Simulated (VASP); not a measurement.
# HgTe (R3m) in VASP: further runs

The runs below take HgTe through single point, with PBE.

Program: VASP 6.6.1. These are calculated values, not measurements. Logs are shortened: lines on timing, memory, paths and dates and some standing lists are left out, and cuts for length are marked.

**1. The cell of the first run**

The structure is trigonal, space group R3m (No. 160). The conventional cell has a = 3.618 Å, b = 3.618 Å, c = 17.726 Å, α = 90.00°, β = 90.00°, γ = 120.00°. Within 3.4 Å of Hg (site symmetry 3m) lie 3 Te at 2.56 Å. Within 3.4 Å of Te (site symmetry 3m) lie 3 Hg at 2.56 Å.

**2. Single point, PBE**

Contents of INCAR:

```
PREC     = Accurate       # precision mode
ENCUT    = 520            # plane-wave cutoff, eV
EDIFF    = 1E-6           # SCF threshold, eV
ISMEAR   = 0              # smearing method
SIGMA    = 0.15           # smearing width, eV
LREAL    = False          # projectors in reciprocal space
LASPH    = True           # aspherical terms in the spheres
NELM     = 100            # most SCF steps
ALGO     = Normal         # electronic algorithm
ISIF     = 2              # what is computed and relaxed
LWAVE    = False          # write WAVECAR
LCHARG   = False          # write CHGCAR
GGA      = PE             # functional
NBANDS   = 16             # bands
```

Contents of KPOINTS:

```
regular mesh
0
Gamma
  14 14 14
```

Contents of POSCAR:

```
HgTe
1.0
    1.7056624303      4.2641560758      4.2641560758
    4.2641560758      1.7056624303      4.2641560758
    4.2641560758      4.2641560758      1.7056624303
Hg Te
1 1
Direct
    0.0000000000      0.0000000000      0.0000000000
    0.7500000000      0.7500000000      0.7500000000
```

Potentials or basis: VASP PAW PBE potentials, release 64 (Hg, Te).

On the command line:

```bash
cat potpaw_PBE.64/Hg/POTCAR potpaw_PBE.64/Te/POTCAR > POTCAR
mpirun -np 1 vasp_std > vasp.out
```

OUTCAR:

```text
PREC = Accurate
   ENCUT = 520
   EDIFF = 1E-6
   ISMEAR = 0
   LREAL = False
   LASPH = True
   NELM = 100
   ISIF = 2
   GGA = PE

 ion  position               nearest neighbor table
   1  0.000  0.000  0.000-   2 2.56   2 2.56   2 2.56
   2  0.750  0.750  0.750-   1 2.56   1 2.56   1 2.56

  LATTYP: Found a trigonal (rhomboedric) cell.
 ALAT       =     6.2670039416
 COS(alpha) =     0.8333333333

  Lattice vectors:

 A1 = (   1.7056624303,   4.2641560758,   4.2641560758)
 A2 = (   4.2641560758,   1.7056624303,   4.2641560758)
 A3 = (   4.2641560758,   4.2641560758,   1.7056624303)

Analysis of symmetry for initial positions (statically):
=====================================================================
 Subroutine PRICEL returns:
 Original cell was already a primitive cell.

 Routine SETGRP: Setting up the symmetry group for a
 trigonal (rhombohedral) supercell.

 Subroutine GETGRP returns: Found  6 space group operations
 (whereof  6 operations were pure point group operations)
 out of a pool of 12 trial point group operations.

The static configuration has the point symmetry C_3v.

Analysis of symmetry for dynamics (positions and initial velocities):
=====================================================================
 Subroutine PRICEL returns:
 Original cell was already a primitive cell.

 Routine SETGRP: Setting up the symmetry group for a
 trigonal (rhombohedral) supercell.

 Subroutine GETGRP returns: Found  6 space group operations
 (whereof  6 operations were pure point group operations)
 out of a pool of 12 trial point group operations.

The dynamic configuration has the point symmetry C_3v.

 Subroutine INISYM returns: Found  6 space group operations
 (whereof  6 operations are pure point group operations),
 and found     1 'primitive' translations

----------------------------------------------------------------------------------------

                                     Primitive cell

  volume of cell :      66.9905

  direct lattice vectors                    reciprocal lattice vectors
     1.705662430  4.264156076  4.264156076    -0.227998742  0.162856244  0.162856244
     4.264156076  1.705662430  4.264156076     0.162856244 -0.227998742  0.162856244
     4.264156076  4.264156076  1.705662430     0.162856244  0.162856244 -0.227998742

  length of vectors
     6.267003942  6.267003942  6.267003942     0.324079835  0.324079835  0.324079835

  position of ions in fractional coordinates (direct lattice)
     0.000000000  0.000000000  0.000000000
     0.750000000  0.750000000  0.750000000

  ion indices of the primitive-cell ions
   primitive index   ion index
                 1           1
                 2           2

----------------------------------------------------------------------------------------

 KPOINTS: regular mesh

Automatic generation of k-mesh.
 Grid dimensions read from file:
 generate k-points for:   14   14   14

 Generating k-lattice:

  Cartesian coordinates                     Fractional coordinates (reciprocal lattice)
    -0.016285624  0.011632589  0.011632589     0.071428571  0.000000000  0.000000000
     0.011632589 -0.016285624  0.011632589     0.000000000  0.071428571  0.000000000
     0.011632589  0.011632589 -0.016285624     0.000000000  0.000000000  0.071428571

  Length of vectors
     0.023148560  0.023148560  0.023148560

  Shift w.r.t. Gamma in fractional coordinates (k-lattice)
     0.000000000  0.000000000  0.000000000

 Subroutine IBZKPT returns following result:
 ===========================================

 Found    288 irreducible k-points:

 Following reciprocal coordinates:
            Coordinates               Weight
  0.000000  0.000000  0.000000      1.000000
  0.071429 -0.000000 -0.000000      6.000000
  0.142857 -0.000000 -0.000000      6.000000
  0.214286  0.000000  0.000000      6.000000
  0.285714 -0.000000 -0.000000      6.000000
  0.357143 -0.000000 -0.000000      6.000000
[... 16 lines left out ...]
  0.214286  0.142857 -0.000000     12.000000
  0.285714  0.142857 -0.000000     12.000000
 [... further k-points ...]
   k-points           NKPTS =    288   k-points in BZ     NKDIM =    288   number of bands    NBANDS=     16
   number of dos      NEDOS =    301   number of ions     NIONS =      2
   total plane-waves  NPLWV = 110592
   dimension x,y,z NGX =    48 NGY =   48 NGZ =   48
   dimension x,y,z NGXF=    96 NGYF=   96 NGZF=   96
   ions per type =               1   1
   NGX,Y,Z   is equivalent  to a cutoff of  12.73, 12.73, 12.73 a.u.
   NGXF,Y,Z  is equivalent  to a cutoff of  25.47, 25.47, 25.47 a.u.
 SYSTEM =  unknown system
   PREC   = accura    normal or accurate (medium, high low for compatibility)
   ISTART =      0    job   : 0-new  1-cont  2-samecut
   ICHARG =      2    charge: 1-file 2-atom 10-const
   ISPIN  =      1    spin polarized calculation?
   LNONCOLLINEAR =      F non collinear calculations
   LSORBIT =      F    spin-orbit coupling
   LASPH  =      T    aspherical Exc in radial PAW
   ENCUT  =  520.0 eV  38.22 Ry    6.18 a.u.  11.65 11.65 11.65*2*pi/ulx,y,z
   NELM   =    100;   NELMIN=  2; NELMDL= -5     # of ELM steps
   EDIFF  = 0.1E-05   stopping-criterion for ELM
   LREAL  =      F    real-space projection
   EDIFFG = 0.1E-04   stopping-criterion for IOM
   NSW    =      0    number of steps for IOM
   IBRION =     -1    ionic relax: 0-MD 1-quasi-New 2-CG
   NFREE  =      0    steps in history (QN), initial steepest desc. (CG)
   ISIF   =      2    stress and relaxation
   ISYM   =      2    0-nonsym 1-usesym 2-fastsym
   POTIM  = 0.5000    time-step for ionic-motion
   TEBEG  =    0.0;   TEEND  =   0.0 temperature during run
   PSTRESS=    0.0 pullay stress
   NELECT =      18.0000    total number of electrons
   NUPDOWN=      -1.0000    fix difference up-down
   EMIN   =  10.00;   EMAX   =-10.00  energy-range for DOS
   EFERMI =   0.00;   METHOD = LEGACY
   ISMEAR =     0;   SIGMA  =   0.15  broadening in eV -4-tet -1-fermi 0-gaus
   EFERMI_NEDOS =   21; number of points for ismear=-14 and -15
   IALGO  =     38    algorithm
   IMIX   =      4    mixing-type and parameters
     AMIX     =   0.40;   BMIX     =  1.00
     AMIX_MAG =   1.60;   BMIX_MAG =  1.00
  volume/ion in A,a.u.               =      33.50       226.04
  Fermi-wavevector in a.u.,A,eV,Ry     =   1.056399  1.996305 15.183815  1.115979
  Thomas-Fermi vector in A             =   2.191633
   LORBIT       =      0    0 simple, 1 ext, 2 COOP (PROOUT), +10 PAW based schemes
   GGA     = PE    functional components
   LHFCALC =     F    Hartree Fock is set to
   AEXX    =    0.0000 exact exchange contribution
   IVDW    =     0    specifies the selected vdW correction
   LEPSILON=     F    determine dielectric tensor
   LRPA    =     F    only Hartree local field effects (RPA)
 non-spin polarized calculation
 Gauss-broadening in eV      SIGMA  =   0.15
  energy-cutoff  :      520.00
  volume of cell :       66.99
 maximum number of plane-waves:      1820
   NGX = 23   NGY = 23   NGZ = 23

 number of electron      17.9999998 magnetization

 Free energy of the ion-electron system (eV)
  ---------------------------------------------------
  ext. energy  EPLUGINS =         0.00000000
  ---------------------------------------------------
  free energy    TOTEN  =        -0.92337852 eV

  energy without entropy =       -0.90203357  energy(sigma->0) =       -0.91270605

 E-fermi :   3.6407     XC(G=0):  -8.6662

 val. band max:        3.6399505493   @ k =  -0.2857   0.2857   0.1429
 cond. band min:       3.6422170411   @ k =  -0.2857   0.1429   0.0714
 fundamental gap:      0.0022664917
 Fermi energy:         3.6407472912

 k-point     1 :       0.0000    0.0000    0.0000
  band No.  band energies     occupation
      1     -10.2164      2.00000
      2      -4.8447      2.00000
      3      -4.7474      2.00000
      4      -4.7474      2.00000
      5      -4.1514      2.00000
      6      -4.1514      2.00000
[... 8 lines left out ...]
     15      13.0383      0.00000
     16      14.8849      0.00000

 k-point     2 :       0.0714   -0.0000   -0.0000
  band No.  band energies     occupation
      1     -10.1599      2.00000
      2      -4.8270      2.00000
      3      -4.7460      2.00000
      4      -4.7304      2.00000
      5      -4.1652      2.00000
      6      -4.1495      2.00000
[... 8 lines left out ...]
     15      13.4327      0.00000
     16      14.4567      0.00000

 k-point     3 :       0.1429   -0.0000   -0.0000
  band No.  band energies     occupation
      1      -9.9962      2.00000
      2      -4.8470      2.00000
      3      -4.6884      2.00000
      4      -4.6711      2.00000
      5      -4.1970      2.00000
      6      -4.1370      2.00000
[... 8 lines left out ...]
     15      13.1862      0.00000
     16      14.1152      0.00000

 k-point     4 :       0.2143    0.0000    0.0000
  band No.  band energies     occupation
      1      -9.7441      2.00000
      2      -4.9039      2.00000
      3      -4.6452      2.00000
      4      -4.5431      2.00000
      5      -4.2087      2.00000
      6      -4.0966      2.00000
[... 8 lines left out ...]
     15      13.1464      0.00000
     16      14.2149      0.00000
[... 324 lines left out ...]
 k-point    22 :       0.1429    0.1429   -0.0000
  band No.  band energies     occupation
      1      -9.9947      2.00000
      2      -4.8491      2.00000
      3      -4.6881      2.00000
      4      -4.6674      2.00000
      5      -4.1970      2.00000
      6      -4.1368      2.00000
[... 8 lines left out ...]
     15      12.8470      0.00000
     16      14.2548      0.00000

 k-point    23 :       0.2143    0.1429   -0.0000
  band No.  band energies     occupation
      1      -9.8393      2.00000
      2      -4.8688      2.00000
      3      -4.6817      2.00000
      4      -4.5764      2.00000
      5      -4.2196      2.00000
      6      -4.1068      2.00000
[... 8 lines left out ...]
     15      12.8966      0.00000
     16      14.0672      0.00000

 k-point    24 :       0.2857    0.1429   -0.0000
  band No.  band energies     occupation
      1      -9.6020      2.00000
      2      -4.8841      2.00000
      3      -4.6710      2.00000
      4      -4.4814      2.00000
      5      -4.2491      2.00000
      6      -4.0184      2.00000
[... 8 lines left out ...]
     15      12.9167      0.00000
     16      13.9640      0.00000

 [... further k-points ...]

------------------------ aborting loop because EDIFF is reached ----------------------------------------

  FORCE on cell =-STRESS in cart. coord.  units (eV):
  Direction    XX          YY          ZZ          XY          YZ          ZX
  --------------------------------------------------------------------------------------
  -------------------------------------------------------------------------------------
  Total        8.3068150      8.3068150      8.3068150     -1.5982234     -1.5982234     -1.5982234
  in kB      198.6699120    198.6699120    198.6699120    -38.2239041    -38.2239041    -38.2239041
  external PRESSURE =     198.6699120 kB  Pullay stress =       0.0000000 kB

 VOLUME and BASIS-vectors are now :
 -----------------------------------------------------------------------------
  energy-cutoff  :      520.00
  volume of cell :       66.99
      direct lattice vectors                 reciprocal lattice vectors
     1.705662430  4.264156076  4.264156076    -0.227998742  0.162856244  0.162856244
     4.264156076  1.705662430  4.264156076     0.162856244 -0.227998742  0.162856244
     4.264156076  4.264156076  1.705662430     0.162856244  0.162856244 -0.227998742

 POSITION                                       TOTAL-FORCE (eV/Angst)
 -----------------------------------------------------------------------------------
      0.00000      0.00000      0.00000        -2.351472     -2.351472     -2.351472
      7.67548      7.67548      7.67548         2.351472      2.351472      2.351472
 -----------------------------------------------------------------------------------
    total drift:                                0.000227      0.000227      0.000227

  FREE ENERGIE OF THE ION-ELECTRON SYSTEM (eV)
  ---------------------------------------------------
  free  energy   TOTEN  =        -0.9233785184 eV

  energy  without entropy=       -0.9020335719  energy(sigma->0) =       -0.91270605
```

Run time: 7.4 min. Hardware: 1 thread of Intel Xeon Platinum 8488C (Sapphire Rapids), shared host; peak memory 0.55 GiB.

What came out:

```yaml
Free_energy: -0.9234 eV
Pressure: 19.9 GPa
Largest_force: 4.073 eV/Å
Band_gap_on_the_k_mesh: zero (band 9 reaches 4.90 eV, above the bottom of band 10 at 3.17 eV)
```

Forces in eV/Å, atoms in the order of the input:
```
Hg  -2.351 -2.351 -2.351
Te   2.351  2.351  2.351
```

Stress tensor (GPa, compression positive):
```
19.87 -3.82 -3.82
-3.82 19.87 -3.82
-3.82 -3.82 19.87
```

Caveat: spin-orbit coupling is left out, which moves the levels of the heavy elements; forces of over 1 eV/Å act on the atoms, so gaps and moduli don't describe the material at rest.

**3. Single point, PBE**

Contents of INCAR:

```
SYSTEM = HgTe
PREC = Accurate ; ENCUT = 520
EDIFF = 1E-6 ; ISMEAR = 0
SIGMA = 0.15 ; LREAL = .False.
LASPH = .True. ; NELM = 60
ALGO = Normal ; ISIF = 2
LWAVE = .False. ; LCHARG = .True.
GGA = PE ; LELF = .True.
LVHAR = .True. ; NBANDS = 16
```

Contents of KPOINTS:

```
regular mesh
0
Gamma
  14 14 14
  0 0 0
```

Contents of POSCAR:

```
HgTe
1.0
   -0.6985780954      2.9147568810      2.9147568810
    2.9147568810     -0.6985780954      2.9147568810
    2.9147568810      2.9147568810     -0.6985780954
Hg Te
1 1
Direct
    0.0000000000      0.0000000000      0.0000000000
    0.7500000000      0.7500000000      0.7500000000
```

Potentials or basis: VASP PAW PBE potentials, release 64 (Hg, Te).

On the command line:

```bash
cat potpaw_PBE.64/Hg/POTCAR potpaw_PBE.64/Te/POTCAR > POTCAR
mpirun -np 1 vasp_std > vasp.out
```

Wall time 2.1 min (1 thread of Intel Xeon Platinum 8488C (Sapphire Rapids), shared host); peak memory 0.43 GiB.

It converged, with:

```
Free energy            : -1.3590 eV
Pressure               : 18.8 GPa
Largest force          : 9.235 eV/Å
Band gap on the k mesh : zero (band 9 reaches 3.17 eV, above the bottom of band 10 at 2.85 eV)
```

Forces on the atoms (eV/Å):
```
Hg   5.332  5.332  5.332
Te  -5.332 -5.332 -5.332
```

Stress tensor (GPa, compression positive):
```
18.78 19.16 19.16
19.16 18.78 19.16
19.16 19.16 18.78
```

Levels at points of the mesh, in eV from the Fermi level:
| k point | band 6 | band 7 | band 8 | band 9 | band 10 | band 11 | band 12 | band 13 |
| --- | --- | --- | --- | --- | --- | --- | --- | --- |
| (0.00, 0.00, 0.00) | -7.15 | -1.75 | -0.03 | -0.03 | 0.74 | 3.30 | 3.30 | 7.56 |
| (0.50, 0.00, 0.00) | -6.88 | -5.31 | -0.65 | -0.30 | 1.37 | 4.44 | 5.84 | 7.72 |
| (0.50, 0.50, 0.00) | -6.74 | -5.35 | -3.05 | -0.84 | 1.12 | 3.67 | 6.51 | 8.01 |
| (0.50, 0.50, 0.50) | -6.83 | -5.42 | -2.04 | -2.04 | -0.35 | 3.96 | 3.96 | 5.92 |

Caveat: spin-orbit coupling is left out, which moves the levels of the heavy elements; forces of over 1 eV/Å act on the atoms, so gaps and moduli don't describe the material at rest.
